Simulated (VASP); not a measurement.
# SnO2 (I4_1/amd) in VASP: a series of runs, part 2 of 2

VASP 6.6.1.

## (3) Single point, LDA

This run uses another cell than the first one, of 13.39 Å³/atom.

Contents of INCAR:

```
SYSTEM = SnO2
PREC     = Accurate       ! precision mode
ENCUT    = 520            ! plane-wave cutoff, eV
EDIFF    = 1E-7           ! SCF threshold, eV
ISMEAR   = 0              ! smearing method
SIGMA    = 0.01           ! smearing width, eV
LREAL    = .False.        ! projectors in reciprocal space
LASPH    = .True.         ! aspherical terms in the spheres
NELM     = 60             ! most SCF steps
ALGO     = Normal         ! electronic algorithm
ISIF     = 2              ! what is computed and relaxed
LWAVE    = .False.        ! write WAVECAR
LCHARG   = .True.         ! write CHGCAR
GGA      = CA             ! functional
LELF     = .True.         ! ELF
LVHAR    = .True.       
NBANDS   = 35             ! bands
```

Contents of KPOINTS:

```
regular mesh
0
Gamma
  8 8 8
  0 0 0
```

Contents of POSCAR:

```
SnO2
1.0
   -1.9866453137      1.9866453137      5.0892908565
    1.9866453137     -1.9866453137      5.0892908565
    1.9866453137      1.9866453137     -5.0892908565
Sn O
2 4
Direct
    0.7500000000      0.2500000000      0.5000000000
    0.0000000000      0.0000000000      0.0000000000
    0.7965230000      0.7965230000      0.0000000000
    0.9534770000      0.4534770000      0.5000000000
    0.2034770000      0.2034770000      0.0000000000
    0.5465230000      0.0465230000      0.5000000000
```

Potentials or basis: VASP PAW LDA potentials, release 64 (Sn_d, O).

Run with:

```bash
> cat potpaw_LDA.64/Sn_d/POTCAR potpaw_LDA.64/O/POTCAR > POTCAR
> mpirun -np 1 vasp_std > vasp.out
```

OUTCAR:

```text
SYSTEM = SnO2
   PREC = Accurate
   ENCUT = 520
   EDIFF = 1E-7
   ISMEAR = 0
   LREAL = .False.
   LASPH = .True.
   NELM = 60
   ISIF = 2
   GGA = CA

 ion  position               nearest neighbor table
   1  0.750  0.250  0.500-   3 2.04   5 2.04   3 2.04   5 2.04   4 2.07   6 2.07   2 3.23   2 3.23
                             2 3.23   2 3.23
   2  0.000  0.000  0.000-   6 2.04   4 2.04   6 2.04   4 2.04   3 2.07   5 2.07   1 3.23   1 3.23
                             1 3.23   1 3.23
   3  0.797  0.797  0.000-   1 2.04   1 2.04   2 2.07
   4  0.953  0.453  0.500-   2 2.04   2 2.04   1 2.07
   5  0.203  0.203  0.000-   1 2.04   1 2.04   2 2.07
   6  0.547  0.047  0.500-   2 2.04   2 2.04   1 2.07

  LATTYP: Found a body centered tetragonal cell.
 ALAT       =     3.9732906274
 C/A-ratio  =     2.5617511195

  Lattice vectors:

 A1 = (  -1.9866453137,   1.9866453137,   5.0892908565)
 A2 = (   1.9866453137,  -1.9866453137,   5.0892908565)
 A3 = (   1.9866453137,   1.9866453137,  -5.0892908565)

Analysis of symmetry for initial positions (statically):
=====================================================================
 Subroutine PRICEL returns:
 Original cell was already a primitive cell.

 Routine SETGRP: Setting up the symmetry group for a
 body centered tetragonal supercell.

 Subroutine GETGRP returns: Found 16 space group operations
 (whereof  8 operations were pure point group operations)
 out of a pool of 16 trial point group operations.

The static configuration has the point symmetry D_2d.
 The point group associated with its full space group is D_4h.

Analysis of symmetry for dynamics (positions and initial velocities):
=====================================================================
 Subroutine PRICEL returns:
 Original cell was already a primitive cell.

 Routine SETGRP: Setting up the symmetry group for a
[... 129 lines left out ...]
   EFERMI =   0.00;   METHOD = LEGACY
   ISMEAR =     0;   SIGMA  =   0.01  broadening in eV -4-tet -1-fermi 0-gaus
   EFERMI_NEDOS =   21; number of points for ismear=-14 and -15
   IALGO  =     38    algorithm
   IMIX   =      4    mixing-type and parameters
     AMIX     =   0.40;   BMIX     =  1.00
     AMIX_MAG =   1.60;   BMIX_MAG =  1.00
  volume/ion in A,a.u.               =      13.39        90.37
  Fermi-wavevector in a.u.,A,eV,Ry     =   1.416087  2.676017 27.283799  2.005303
  Thomas-Fermi vector in A             =   2.537458
   LORBIT       =      0    0 simple, 1 ext, 2 COOP (PROOUT), +10 PAW based schemes
   GGA     = CA    functional components
   LHFCALC =     F    Hartree Fock is set to
   AEXX    =    0.0000 exact exchange contribution
   IVDW    =     0    specifies the selected vdW correction
   LEPSILON=     F    determine dielectric tensor
   LRPA    =     F    only Hartree local field effects (RPA)
 non-spin polarized calculation
 Gauss-broadening in eV      SIGMA  =   0.01
  energy-cutoff  :      520.00
  volume of cell :       80.34
 maximum number of plane-waves:      2202
 NGX is ok and might be reduce to    48

 number of electron      52.0000004 magnetization

 Free energy of the ion-electron system (eV)
  ---------------------------------------------------
  ext. energy  EPLUGINS =         0.00000000
  ---------------------------------------------------
  free energy    TOTEN  =       -41.73534811 eV

  energy without entropy =      -41.73534811  energy(sigma->0) =      -41.73534811

 E-fermi :   4.0271     XC(G=0): -10.9691

 val. band max:        3.9552154791   @ k =   0.2500   0.2500   0.2500
 cond. band min:       5.6919001754   @ k =   0.0000   0.0000   0.0000
 fundamental gap:      1.7366846963
 Fermi energy:         4.0270633616

 k-point     1 :       0.0000    0.0000    0.0000
  band No.  band energies     occupation
      1     -16.3539      2.00000
      2     -16.3371      2.00000
      3     -16.1923      2.00000
      4     -15.6118      2.00000
      5     -15.4949      2.00000
      6     -15.4949      2.00000
[... 901 lines left out ...]
     34      15.1442      0.00000
     35      16.7222      0.00000

 [... further k-points ...]
[... 5 lines left out ...]
  --------------------------------------------------------------------------------------
  -------------------------------------------------------------------------------------
  Total        0.3508048      0.3508048      0.2184578      0.0000000      0.0000000      0.0000000
  in kB        6.9954915      6.9954915      4.3563237      0.0000000      0.0000000      0.0000000
  external PRESSURE =       6.1157689 kB  Pullay stress =       0.0000000 kB

 VOLUME and BASIS-vectors are now :
 -----------------------------------------------------------------------------
  energy-cutoff  :      520.00
  volume of cell :       80.34
      direct lattice vectors                 reciprocal lattice vectors
    -1.986645314  1.986645314  5.089290856     0.000000000  0.251680557  0.098245515
     1.986645314 -1.986645314  5.089290856     0.251680557  0.000000000  0.098245515
     1.986645314  1.986645314 -5.089290856     0.251680557  0.251680557  0.000000000

 POSITION                                       TOTAL-FORCE (eV/Angst)
 -----------------------------------------------------------------------------------
      0.00000      1.98665      2.54465        -0.000000     -0.000000      0.000000
      0.00000      0.00000      0.00000        -0.000000     -0.000000      0.000000
      0.00000      0.00000      8.10747        -0.000000     -0.000000      0.034240
      0.00000      1.98665      4.61575         0.000000      0.000000     -0.034240
      0.00000      0.00000      2.07111        -0.000000     -0.000000     -0.034240
      0.00000      1.98665      0.47354         0.000000      0.000000      0.034240
 -----------------------------------------------------------------------------------
    total drift:                                0.000000     -0.000000      0.000000

  FREE ENERGIE OF THE ION-ELECTRON SYSTEM (eV)
  ---------------------------------------------------
  free  energy   TOTEN  =       -41.7353481096 eV

  energy  without entropy=      -41.7353481096  energy(sigma->0) =      -41.73534811
```

stdout:

```text
POSCAR found type information on POSCAR SnO
 POSCAR found :  2 types and       6 ions
 scaLAPACK will be used
 LDA part: xc-table for (Slater(with rela. corr.)+CA(PZ))
 , standard interpolation
 POSCAR, INCAR and KPOINTS ok, starting setup
 FFT: planning ... GRIDC
 FFT: planning ... GRID_SOFT
 FFT: planning ... GRID
 WAVECAR not read
 entering main loop
```

Wall time 5.4 min (1 thread of Intel Xeon Platinum 8488C (Sapphire Rapids), shared host); peak memory 0.32 GiB.

What came out:

* Free energy: -41.7353 eV
* Pressure: 0.6 GPa
* Largest force: 0.034 eV/Å
* Band gap on the k mesh: 1.74 eV (least direct gap 2.14 eV)

Forces in eV/Å, atoms in the order of the input:
```
Sn   0.000  0.000  0.000
Sn   0.000  0.000  0.000
O    0.000  0.000  0.034
O    0.000  0.000 -0.034
O    0.000  0.000 -0.034
O    0.000  0.000  0.034
```

Caveat: spin-orbit coupling is left out, which moves the levels of the heavy elements.

## (4) Single point, LDA

This run uses another cell than the first one, of 13.80 Å³/atom.

Contents of INCAR:

```
SYSTEM = SnO2
  ALGO = Normal
  EDIFF = 1E-6
  ENCUT = 520
  ISIF = 2
  ISMEAR = 0
  LASPH = .True.
  LCHARG = .True.
  LELF = .True.
  LREAL = .False.
  LVHAR = .True.
  LWAVE = .False.
  NBANDS = 35
  NELM = 80
  PREC = Accurate
  SIGMA = 0.01
```

Contents of KPOINTS:

```
k-points
0
Gamma
  8 8 8
  0 0 0
```

Changes to POSCAR since step 3:

```diff
@@ -2,5 +2,5 @@
 1.0
-   -1.9866453137      1.9866453137      5.0892908565
-    1.9866453137     -1.9866453137      5.0892908565
-    1.9866453137      1.9866453137     -5.0892908565
+   -2.0067137963      2.0067137963      5.1407013144
+    2.0067137963     -2.0067137963      5.1407013144
+    2.0067137963      2.0067137963     -5.1407013144
 Sn O
```

Run with:

```bash
> cat potpaw_LDA.64/Sn_d/POTCAR potpaw_LDA.64/O/POTCAR > POTCAR
> mpirun -np 1 vasp_std > vasp.out
```

Wall time 4 min (1 thread of Intel Xeon Platinum 8488C (Sapphire Rapids), shared host); peak memory 0.33 GiB.

Results (log left out):

```
Free energy            : -41.7059 eV
Pressure               : -4.7 GPa
Largest force          : 0.216 eV/Å
Band gap on the k mesh : 1.42 eV (least direct gap 1.80 eV)
```

Forces on the atoms (eV/Å):
```
Sn   0.000  0.000  0.000
Sn   0.000  0.000  0.000
O    0.000  0.000  0.216
O    0.000  0.000 -0.216
O    0.000  0.000 -0.216
O    0.000  0.000  0.216
```

Stress tensor (GPa, compression positive):
```
-4.30  0.00  0.00
 0.00 -4.30  0.00
 0.00  0.00 -5.54
```

Levels at points of the mesh, in eV from the valence-band top:
| k point | band 23 | band 24 | band 25 | band 26 | band 27 | band 28 | band 29 | band 30 |
| --- | --- | --- | --- | --- | --- | --- | --- | --- |
| (0.00, 0.00, 0.00) | -0.67 | -0.67 | -0.38 | -0.38 | 1.42 | 5.29 | 8.97 | 9.45 |
| (0.50, 0.00, 0.00) | -0.77 | -0.75 | -0.58 | -0.42 | 4.72 | 5.93 | 7.65 | 8.35 |
| (0.50, 0.50, 0.00) | -0.84 | -0.84 | -0.05 | -0.05 | 7.04 | 7.04 | 7.40 | 7.40 |
| (0.50, 0.50, 0.50) | -1.01 | -1.01 | -0.28 | -0.28 | 4.02 | 4.02 | 7.35 | 7.35 |

Caveat: the cell stands under tension; spin-orbit coupling is left out, which moves the levels of the heavy elements. A k mesh can miss the band edges.

## (5) Single point, LDA

This run uses another cell than the first one, of 14.21 Å³/atom.

Contents of INCAR:

```
SYSTEM = SnO2
PREC = Accurate
ENCUT = 520
EDIFF = 1E-6
ISMEAR = 0
SIGMA = 0.01
LREAL = .FALSE.
LASPH = .TRUE.
NELM = 80
ALGO = Normal
ISIF = 2
LWAVE = .FALSE.
LCHARG = .FALSE.
NBANDS = 35
```

Contents of KPOINTS:

```
regular mesh
0
G
  8 8 8
  0 0 0
```

Changes to POSCAR since step 4:

```diff
@@ -2,5 +2,5 @@
 1.0
-   -2.0067137963      2.0067137963      5.1407013144
-    2.0067137963     -2.0067137963      5.1407013144
-    2.0067137963      2.0067137963     -5.1407013144
+   -2.0263887156      2.0263887156      5.1911035610
+    2.0263887156     -2.0263887156      5.1911035610
+    2.0263887156      2.0263887156     -5.1911035610
 Sn O
```

Run with:

```bash
> cat potpaw_LDA.64/Sn_d/POTCAR potpaw_LDA.64/O/POTCAR > POTCAR
> mpirun -np 1 vasp_std > vasp.out
```

It took 3.4 min on 1 thread of Intel Xeon Platinum 8488C (Sapphire Rapids), shared host; peak memory 0.33 GiB.

Results (log left out):

* Free energy: -41.6013 eV
* Pressure: -9.2 GPa
* Largest force: 0.376 eV/Å
* Band gap on the k mesh: 1.12 eV (least direct gap 1.48 eV)

Forces in eV/Å, atoms in the order of the input:
```
Sn   0.000  0.000  0.000
Sn   0.000  0.000  0.000
O    0.000  0.000  0.376
O    0.000  0.000 -0.376
O    0.000  0.000 -0.376
O    0.000  0.000  0.376
```

Stress tensor (GPa, compression positive):
```
 -8.47   0.00   0.00
  0.00  -8.47   0.00
  0.00   0.00 -10.57
```

Levels at points of the mesh, in eV from the valence-band top:
| k point | band 24 | band 25 | band 26 | band 27 | band 28 | band 29 |
| --- | --- | --- | --- | --- | --- | --- |
| (0.00, 0.00, 0.00) | -0.66 | -0.36 | -0.36 | 1.12 | 4.97 | 8.84 |
| (0.50, 0.00, 0.00) | -0.72 | -0.56 | -0.45 | 4.41 | 5.61 | 7.45 |
| (0.50, 0.50, 0.00) | -0.86 | -0.05 | -0.05 | 6.69 | 6.69 | 7.20 |
| (0.50, 0.50, 0.50) | -0.98 | -0.26 | -0.26 | 3.71 | 3.71 | 7.26 |

Caveat: the cell stands under tension; spin-orbit coupling is left out, which moves the levels of the heavy elements.

## (6) Single point, LDA

This run uses another cell than the first one, of 14.62 Å³/atom.

Contents of INCAR:

```
ALGO     = Normal         # electronic algorithm
EDIFF    = 1E-7           # SCF threshold, eV
ENCUT    = 520            # plane-wave cutoff, eV
GGA      = CA             # functional
ISIF     = 2              # what is computed and relaxed
ISMEAR   = 0              # smearing method
LASPH    = T              # aspherical terms in the spheres
LCHARG   = F              # write CHGCAR
LREAL    = F              # projectors in reciprocal space
LWAVE    = F              # write WAVECAR
NBANDS   = 35             # bands
NELM     = 80             # most SCF steps
PREC     = Accurate       # precision mode
SIGMA    = 0.01           # smearing width, eV
```

Contents of KPOINTS:

```
k-points
0
Gamma
  8 8 8
```

Changes to POSCAR since step 5:

```diff
@@ -2,5 +2,5 @@
 1.0
-   -2.0263887156      2.0263887156      5.1911035610
-    2.0263887156     -2.0263887156      5.1911035610
-    2.0263887156      2.0263887156     -5.1911035610
+   -2.0456888174      2.0456888174      5.2405456182
+    2.0456888174     -2.0456888174      5.2405456182
+    2.0456888174      2.0456888174     -5.2405456182
 Sn O
```

Potentials or basis: VASP PAW LDA potentials, release 64 (Sn_d, O).

Run with:

```bash
> cat potpaw_LDA.64/Sn_d/POTCAR potpaw_LDA.64/O/POTCAR > POTCAR
> mpirun -np 1 vasp_std > vasp.out
```

Run time: 3.3 min. Hardware: 1 thread of Intel Xeon Platinum 8488C (Sapphire Rapids), shared host; peak memory 0.34 GiB.

The run converged. Its results:

```
Free energy            : -41.4340 eV
Pressure               : -12.9 GPa
Largest force          : 0.516 eV/Å
Band gap on the k mesh : 0.84 eV (least direct gap 1.18 eV)
```

Forces on the atoms (eV/Å):
```
Sn   0.000  0.000  0.000
Sn   0.000  0.000  0.000
O    0.000  0.000  0.516
O    0.000  0.000 -0.516
O    0.000  0.000 -0.516
O    0.000  0.000  0.516
```

Stress tensor (GPa, compression positive):
```
-11.95   0.00   0.00
  0.00 -11.95   0.00
  0.00   0.00 -14.78
```

Levels at points of the mesh, in eV from the valence-band top:
```csv
k point,band 23,band 24,band 25,band 26,band 27,band 28,band 29,band 30
"(0.00, 0.00, 0.00)",-0.65,-0.65,-0.34,-0.34,0.84,4.66,8.73,8.95
"(0.50, 0.00, 0.00)",-0.72,-0.70,-0.55,-0.47,4.11,5.31,7.26,7.90
"(0.50, 0.50, 0.00)",-0.88,-0.88,-0.05,-0.05,6.36,6.36,7.00,7.00
"(0.50, 0.50, 0.50)",-0.96,-0.96,-0.25,-0.25,3.41,3.41,7.16,7.16
```

Caveat: the cell stands under tension; spin-orbit coupling is left out, which moves the levels of the heavy elements. A k mesh can miss the band edges.

## (7) Summary

| cell | gap on the mesh (eV) | pressure (GPa) | largest force (eV/Å) |
| --- | --- | --- | --- |
| a = 5.753 Å, angles 140.0, 140.0, 57.8°, 6 atoms | 2.08 | 7.0 | 0.17 |
| a = 5.813 Å, angles 140.0, 140.0, 57.8°, 6 atoms | 1.74 | 0.6 | 0.03 |
| a = 5.872 Å, angles 140.0, 140.0, 57.8°, 6 atoms | 1.42 | -4.7 | 0.22 |
| a = 5.930 Å, angles 140.0, 140.0, 57.8°, 6 atoms | 1.12 | -9.2 | 0.38 |
| a = 5.986 Å, angles 140.0, 140.0, 57.8°, 6 atoms | 0.84 | -12.9 | 0.52 |

Alike in all rows: task single point; level LDA; potentials or basis VASP PAW LDA potentials, release 64 (Sn_d, O); no spin polarisation; k mesh 8 × 8 × 8; cutoff (eV) 520; smearing gaussian 0.01 eV.

Caveats: spin-orbit coupling is left out, which moves the levels of the heavy elements; the cell stands under tension (at least some runs); the cell stands under pressure (at least some runs).

Total energies depend on the potentials used, so only differences within one code and one set of settings carry meaning.
